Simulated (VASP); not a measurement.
# Si2Ge3 (P6_3/mmc) in VASP: relaxation of cell and atoms with PBE

Aim: the relaxation of cell and atoms of Si2Ge3 with PBE.

Program: VASP 6.6.1. These are calculated values, not measurements. Logs are shortened: lines on timing, memory, paths and dates and some standing lists are left out, and cuts for length are marked.

## (1) The cell of the first run

It takes space group P6_3/mmc (No. 194, hexagonal). Conventional cell: a = 3.708 Å, b = 3.708 Å, c = 16.158 Å, α = 90.00°, β = 90.00°, γ = 120.00°. Si (site symmetry 3m) has 7 Ge at 2.55 to 3.37 Å and 1 Si at 3.32 Å within 3.4 Å. Within 3.4 Å of Ge (site symmetry 3m) lie 4 Si at 2.55 to 3.37 Å and 4 Ge at 2.92 to 3.05 Å. Ge (site symmetry -6m2) has 6 Si at 2.71 Å and 8 Ge at 3.05 to 3.71 Å within 3.8 Å.

## (2) Relaxation of cell and atoms, PBE

The input, INCAR:

```
SYSTEM = Si2Ge3
ALGO = Fast ; EDIFF = 1E-6
EDIFFG = -0.01 ; ENCUT = 600
GGA = PE ; IBRION = 2
ISIF = 3 ; ISMEAR = 0
KPAR = 4 ; LASPH = .True.
LCHARG = .False. ; LREAL = .False.
LWAVE = .False. ; NELM = 100
NSW = 100 ; PREC = Accurate
SIGMA = 0.1
```

The input, KPOINTS:

```
k-points
0
Gamma
  12 12 4
  0 0 0
```

The input, POSCAR:

```
Si2Ge3
1.0
    3.7081924912      0.0000000000      0.0000000000
   -1.8540962456      3.2113888995      0.0000000000
    0.0000000000      0.0000000000     16.1580342396
Si Ge
4 6
Direct
    0.3333333333      0.6666666667      0.6473510037
    0.3333333333      0.6666666667      0.8526489963
    0.6666666667      0.3333333333      0.1473510037
    0.6666666667      0.3333333333      0.3526489963
    0.3333333333      0.6666666667      0.0612607556
    0.3333333333      0.6666666667      0.2500000000
    0.3333333333      0.6666666667      0.4387392444
    0.6666666667      0.3333333333      0.5612607556
    0.6666666667      0.3333333333      0.7500000000
    0.6666666667      0.3333333333      0.9387392444
```

Potentials or basis: VASP PAW PBE potentials, release 64 (Si, Ge_d).

Launch:

```console
cat potpaw_PBE.64/Si/POTCAR potpaw_PBE.64/Ge_d/POTCAR > POTCAR
mpirun -np 4 vasp_std > vasp.out
```

OUTCAR:

```text
SYSTEM = Si2Ge3
   EDIFF = 1E-6
   EDIFFG = -0.01
   ENCUT = 600
   GGA = PE
   IBRION = 2
   ISIF = 3
   ISMEAR = 0
   LASPH = .True.
   LREAL = .False.
   NELM = 100
   NSW = 100
   PREC = Accurate

 ion  position               nearest neighbor table
   1  0.333  0.667  0.647-   8 2.55   8 2.55   8 2.55   9 2.71   9 2.71   9 2.71
   2  0.333  0.667  0.853-  10 2.55  10 2.55  10 2.55   9 2.71   9 2.71   9 2.71
   3  0.667  0.333  0.147-   5 2.55   5 2.55   5 2.55   6 2.71   6 2.71   6 2.71
   4  0.667  0.333  0.353-   7 2.55   7 2.55   7 2.55   6 2.71   6 2.71   6 2.71
   5  0.333  0.667  0.061-   3 2.55   3 2.55   3 2.55  10 2.92  10 2.92  10 2.92
   6  0.333  0.667  0.250-   3 2.71   4 2.71   3 2.71   4 2.71   3 2.71   4 2.71
   7  0.333  0.667  0.439-   4 2.55   4 2.55   4 2.55   8 2.92   8 2.92   8 2.92
   8  0.667  0.333  0.561-   1 2.55   1 2.55   1 2.55   7 2.92   7 2.92   7 2.92
   9  0.667  0.333  0.750-   1 2.71   2 2.71   1 2.71   2 2.71   1 2.71   2 2.71
  10  0.667  0.333  0.939-   2 2.55   2 2.55   2 2.55   5 2.92   5 2.92   5 2.92

  LATTYP: Found a hexagonal cell.
 ALAT       =     3.7081924912
 C/A-ratio  =     4.3573882095

  Lattice vectors:

 A1 = (   3.7081924912,   0.0000000000,   0.0000000000)
 A2 = (  -1.8540962456,   3.2113888995,   0.0000000000)
 A3 = (   0.0000000000,   0.0000000000,  16.1580342396)

Analysis of symmetry for initial positions (statically):
=====================================================================
 Subroutine PRICEL returns:
 Original cell was already a primitive cell.

 Routine SETGRP: Setting up the symmetry group for a
 hexagonal supercell.

 Subroutine GETGRP returns: Found 24 space group operations
 (whereof 12 operations were pure point group operations)
 out of a pool of 24 trial point group operations.

The static configuration has the point symmetry D_3d.
 The point group associated with its full space group is D_6h.

Analysis of symmetry for dynamics (positions and initial velocities):
=====================================================================
 Subroutine PRICEL returns:
 Original cell was already a primitive cell.

 Routine SETGRP: Setting up the symmetry group for a
 hexagonal supercell.

 Subroutine GETGRP returns: Found 24 space group operations
 (whereof 12 operations were pure point group operations)
 out of a pool of 24 trial point group operations.

The dynamic configuration has the point symmetry D_3d.
 The point group associated with its full space group is D_6h.

 Subroutine INISYM returns: Found 24 space group operations
 (whereof 12 operations are pure point group operations),
 and found     1 'primitive' translations

----------------------------------------------------------------------------------------

                                     Primitive cell

  volume of cell :     192.4171

  direct lattice vectors                    reciprocal lattice vectors
     3.708192491  0.000000000  0.000000000     0.269673164  0.155695874  0.000000000
    -1.854096246  3.211388900  0.000000000     0.000000000  0.311391747  0.000000000
     0.000000000  0.000000000 16.158034240     0.000000000  0.000000000  0.061888716

  length of vectors
     3.708192491  3.708192491 16.158034240     0.311391747  0.311391747  0.061888716

  position of ions in fractional coordinates (direct lattice)
     0.333333333  0.666666667  0.647351004
     0.333333333  0.666666667  0.852648996
     0.666666667  0.333333333  0.147351004
     0.666666667  0.333333333  0.352648996
     0.333333333  0.666666667  0.061260756
     0.333333333  0.666666667  0.250000000
     0.333333333  0.666666667  0.438739244
     0.666666667  0.333333333  0.561260756
     0.666666667  0.333333333  0.750000000
     0.666666667  0.333333333  0.938739244

  ion indices of the primitive-cell ions
   primitive index   ion index
                 1           1
                 2           2
                 3           3
                 4           4
                 5           5
                 6           6
                 7           7
                 8           8
                 9           9
                10          10

----------------------------------------------------------------------------------------

 KPOINTS: k-points

Automatic generation of k-mesh.
 Grid dimensions read from file:
 generate k-points for:   12   12    4

 Generating k-lattice:

  Cartesian coordinates                     Fractional coordinates (reciprocal lattice)
     0.022472764  0.012974656  0.000000000     0.083333333  0.000000000  0.000000000
     0.000000000  0.025949312  0.000000000     0.000000000  0.083333333  0.000000000
     0.000000000  0.000000000  0.015472179     0.000000000  0.000000000  0.250000000

  Length of vectors
     0.025949312  0.025949312  0.015472179

  Shift w.r.t. Gamma in fractional coordinates (k-lattice)
     0.000000000  0.000000000  0.000000000

 Subroutine IBZKPT returns following result:
 ===========================================

 Found     57 irreducible k-points:

 Following reciprocal coordinates:
            Coordinates               Weight
  0.000000  0.000000  0.000000      1.000000
  0.083333  0.000000  0.000000      6.000000
  0.166667  0.000000  0.000000      6.000000
  0.250000  0.000000  0.000000      6.000000
  0.333333  0.000000  0.000000      6.000000
  0.416667 -0.000000  0.000000      6.000000
[... 16 lines left out ...]
  0.250000  0.000000  0.250000     12.000000
  0.333333  0.000000  0.250000     12.000000
 [... further k-points ...]
   k-points           NKPTS =     57   k-points in BZ     NKDIM =     57   number of bands    NBANDS=     60
   number of dos      NEDOS =    301   number of ions     NIONS =     10
   total plane-waves  NPLWV = 126000
   dimension x,y,z NGX =    30 NGY =   30 NGZ =  140
   dimension x,y,z NGXF=    60 NGYF=   60 NGZF=  280
   ions per type =               4   6
   NGX,Y,Z   is equivalent  to a cutoff of  13.45, 13.45, 14.40 a.u.
   NGXF,Y,Z  is equivalent  to a cutoff of  26.90, 26.90, 28.81 a.u.
 SYSTEM =  Si2Ge3
   PREC   = accura    normal or accurate (medium, high low for compatibility)
   ISTART =      0    job   : 0-new  1-cont  2-samecut
   ICHARG =      2    charge: 1-file 2-atom 10-const
   ISPIN  =      1    spin polarized calculation?
   LNONCOLLINEAR =      F non collinear calculations
   LSORBIT =      F    spin-orbit coupling
   LASPH  =      T    aspherical Exc in radial PAW
   ENCUT  =  600.0 eV  44.10 Ry    6.64 a.u.   7.41  7.41 32.27*2*pi/ulx,y,z
   NELM   =    100;   NELMIN=  2; NELMDL= -5     # of ELM steps
   EDIFF  = 0.1E-05   stopping-criterion for ELM
   LREAL  =      F    real-space projection
   EDIFFG = -.1E-01   stopping-criterion for IOM
   NSW    =    100    number of steps for IOM
   IBRION =      2    ionic relax: 0-MD 1-quasi-New 2-CG
   NFREE  =      1    steps in history (QN), initial steepest desc. (CG)
   ISIF   =      3    stress and relaxation
   ISYM   =      2    0-nonsym 1-usesym 2-fastsym
   POTIM  = 0.5000    time-step for ionic-motion
   TEBEG  =    0.0;   TEEND  =   0.0 temperature during run
   PSTRESS=    0.0 pullay stress
   NELECT =     100.0000    total number of electrons
   NUPDOWN=      -1.0000    fix difference up-down
   EMIN   =  10.00;   EMAX   =-10.00  energy-range for DOS
   EFERMI =   0.00;   METHOD = LEGACY
   ISMEAR =     0;   SIGMA  =   0.10  broadening in eV -4-tet -1-fermi 0-gaus
   EFERMI_NEDOS =   21; number of points for ismear=-14 and -15
   IALGO  =     68    algorithm
   IMIX   =      4    mixing-type and parameters
     AMIX     =   0.40;   BMIX     =  1.00
     AMIX_MAG =   1.60;   BMIX_MAG =  1.00
  volume/ion in A,a.u.               =      19.24       129.85
  Fermi-wavevector in a.u.,A,eV,Ry     =   1.316215  2.487286 23.571042  1.732423
  Thomas-Fermi vector in A             =   2.446343
   LORBIT       =      0    0 simple, 1 ext, 2 COOP (PROOUT), +10 PAW based schemes
   GGA     = PE    functional components
   LHFCALC =     F    Hartree Fock is set to
   AEXX    =    0.0000 exact exchange contribution
   IVDW    =     0    specifies the selected vdW correction
   LEPSILON=     F    determine dielectric tensor
   LRPA    =     F    only Hartree local field effects (RPA)
 conjugate gradient relaxation of ions
 non-spin polarized calculation
 RMM-DIIS sequential band-by-band and
 Gauss-broadening in eV      SIGMA  =   0.10
  energy-cutoff  :      600.00
  volume of cell :      192.42
 maximum number of plane-waves:      6491
 NGX is ok and might be reduce to    30

--------------------------------------- Ionic step        1  -------------------------------------------

 number of electron     100.0000032 magnetization

 Free energy of the ion-electron system (eV)
  ---------------------------------------------------
  ext. energy  EPLUGINS =         0.00000000
  ---------------------------------------------------
  free energy    TOTEN  =       -44.97859703 eV

  energy without entropy =      -44.96109230  energy(sigma->0) =      -44.96984466

------------------------ aborting loop because EDIFF is reached ----------------------------------------

  FORCE on cell =-STRESS in cart. coord.  units (eV):
  Direction    XX          YY          ZZ          XY          YZ          ZX
  --------------------------------------------------------------------------------------
  -------------------------------------------------------------------------------------
  Total       -0.1814321     -0.1814321      0.6049620     -0.0000000     -0.0000000      0.0000000
  in kB       -1.5107099     -1.5107099      5.0372673     -0.0000000     -0.0000000      0.0000000
  external PRESSURE =       0.6719492 kB  Pullay stress =       0.0000000 kB
[... 113 lines left out ...]
  FREE ENERGIE OF THE ION-ELECTRON SYSTEM (eV)
  ---------------------------------------------------
  free  energy   TOTEN  =       -44.9803770991 eV

  energy  without entropy=      -44.9625488920  energy(sigma->0) =      -44.97146300

[... ionic steps 4 to 7 ...]

--------------------------------------- Ionic step        8  -------------------------------------------

 number of electron     100.0000016 magnetization

------------------------ aborting loop because EDIFF is reached ----------------------------------------

  FORCE on cell =-STRESS in cart. coord.  units (eV):
  Direction    XX          YY          ZZ          XY          YZ          ZX
  --------------------------------------------------------------------------------------
  -------------------------------------------------------------------------------------
  Total        0.1157703      0.1157703      0.1332142     -0.0000000      0.0000000      0.0000000
  in kB        0.9632289      0.9632289      1.1083658     -0.0000000      0.0000000      0.0000000
  external PRESSURE =       1.0116079 kB  Pullay stress =       0.0000000 kB
[... 73 lines left out ...]
  energy  without entropy=      -44.9625799550  energy(sigma->0) =      -44.97155199

--------------------------------------- Ionic step       10  -------------------------------------------

 number of electron     100.0000013 magnetization

 Free energy of the ion-electron system (eV)
  ---------------------------------------------------
  ext. energy  EPLUGINS =         0.00000000
  ---------------------------------------------------
  free energy    TOTEN  =       -44.98058710 eV

  energy without entropy =      -44.96264278  energy(sigma->0) =      -44.97161494

 E-fermi :   6.4467     XC(G=0): -10.5627

 val. band max:        6.4288168025   @ k =   0.0833   0.0000   0.0000
 cond. band min:       6.4482966276   @ k =   0.4167  -0.0000   0.2500
 fundamental gap:      0.0194798251
 Fermi energy:         6.4467401667

 k-point     1 :       0.0000    0.0000    0.0000
  band No.  band energies     occupation
      1     -18.2092      2.00000
      2     -18.2072      2.00000
      3     -18.1986      2.00000
      4     -18.1986      2.00000
      5     -18.1982      2.00000
      6     -18.1982      2.00000
[... 1501 lines left out ...]
     59       9.9421      0.00000
     60      10.2519      0.00000

 [... further k-points ...]

------------------------ aborting loop because EDIFF is reached ----------------------------------------

  FORCE on cell =-STRESS in cart. coord.  units (eV):
  Direction    XX          YY          ZZ          XY          YZ          ZX
  --------------------------------------------------------------------------------------
  -------------------------------------------------------------------------------------
  Total        0.0050455      0.0050455      0.0041931      0.0000000      0.0000000      0.0000000
  in kB        0.0419723      0.0419723      0.0348816      0.0000000      0.0000000      0.0000000
  external PRESSURE =       0.0396087 kB  Pullay stress =       0.0000000 kB
[... 25 lines left out ...]
  FREE ENERGIE OF THE ION-ELECTRON SYSTEM (eV)
  ---------------------------------------------------
  free  energy   TOTEN  =       -44.9805870973 eV

  energy  without entropy=      -44.9626427784  energy(sigma->0) =      -44.97161494

 reached required accuracy - stopping structural energy minimisation
```

Run time: 39 min. Hardware: 4 MPI ranks of Oxide Virtual Turin-like, shared host; peak memory 0.77 GiB.

Results:

* Free energy: -44.9806 eV
* Relaxed volume: 19.26 Å³/atom
* Relaxed cell: a = 3.701 Å, b = 3.701 Å, c = 16.235 Å, α = 90.00°, β = 90.00°, γ = 120.00°
* Space group after relaxing (to 0.1 Å): P6_3/mmc (No. 194)
* Energy gained by relaxing: 0.2 meV/atom
* Ionic steps: 10
* Pressure after relaxing: 0.0 GPa
* Largest force after relaxing: 0.008 eV/Å
* Band gap on the k mesh: zero (bands 50 and 51 overlap by 3.04 eV)

Forces in eV/Å, atoms in the order of the input:
```
Si   0.000  0.000  0.008
Si   0.000  0.000 -0.008
Si   0.000  0.000  0.008
Si   0.000  0.000 -0.008
Ge   0.000  0.000  0.005
Ge   0.000  0.000  0.000
Ge   0.000  0.000 -0.005
Ge   0.000  0.000  0.005
Ge   0.000  0.000  0.000
Ge   0.000  0.000 -0.005
```

Step by step:
```csv
step,energy change (eV),largest force (eV/Å),pressure (GPa),volume (Å³)
1,0.0000,0.0153,0.07,192.42
2,-0.0016,0.0118,0.01,192.64
3,-0.0018,0.0146,-0.01,192.72
4,-0.0017,0.0233,-0.09,192.87
5,-0.0018,0.0170,-0.07,192.78
6,-0.0018,0.0167,-0.06,192.77
7,-0.0019,0.0106,0.04,192.58
8,-0.0019,0.0106,0.10,192.57
9,-0.0019,0.0107,0.06,192.57
10,-0.0020,0.0081,0.00,192.60
```

Final structure:
```cif
data_structure
_symmetry_space_group_name_H-M 'P 1'
_symmetry_Int_Tables_number 1
_cell_length_a 3.7011
_cell_length_b 3.7011
_cell_length_c 16.2355
_cell_angle_alpha 90.000
_cell_angle_beta 90.000
_cell_angle_gamma 120.000
_cell_volume 192.60
loop_
_atom_site_label
_atom_site_type_symbol
_atom_site_fract_x
_atom_site_fract_y
_atom_site_fract_z
_atom_site_occupancy
Si1 Si 0.33333 0.66667 0.64751 1
Si2 Si 0.33333 0.66667 0.85249 1
Si3 Si 0.66667 0.33333 0.14751 1
Si4 Si 0.66667 0.33333 0.35249 1
Ge1 Ge 0.33333 0.66667 0.06136 1
Ge2 Ge 0.33333 0.66667 0.25000 1
Ge3 Ge 0.33333 0.66667 0.43864 1
Ge4 Ge 0.66667 0.33333 0.56136 1
Ge5 Ge 0.66667 0.33333 0.75000 1
Ge6 Ge 0.66667 0.33333 0.93864 1
```

Levels at points of the mesh, in eV from the Fermi level:
```
           k point  band 46  band 47  band 48  band 49  band 50  band 51  band 52  band 53  band 54  band 55
(0.00, 0.00, 0.00)     0.22     0.22     1.10     1.10     1.17     1.39     2.33     2.33     2.72     2.81
(0.50, 0.00, 0.00)    -2.01    -1.77    -1.44    -1.31    -0.71     0.04     0.40     0.55     0.87     0.99
(0.00, 0.00, 0.50)     0.67     0.67     0.67     0.77     0.77     1.93     1.93     2.88     2.88     2.88
(0.50, 0.00, 0.50)    -2.31    -1.28    -1.28    -1.24    -1.24    -0.05    -0.05     1.15     1.15     1.38
```
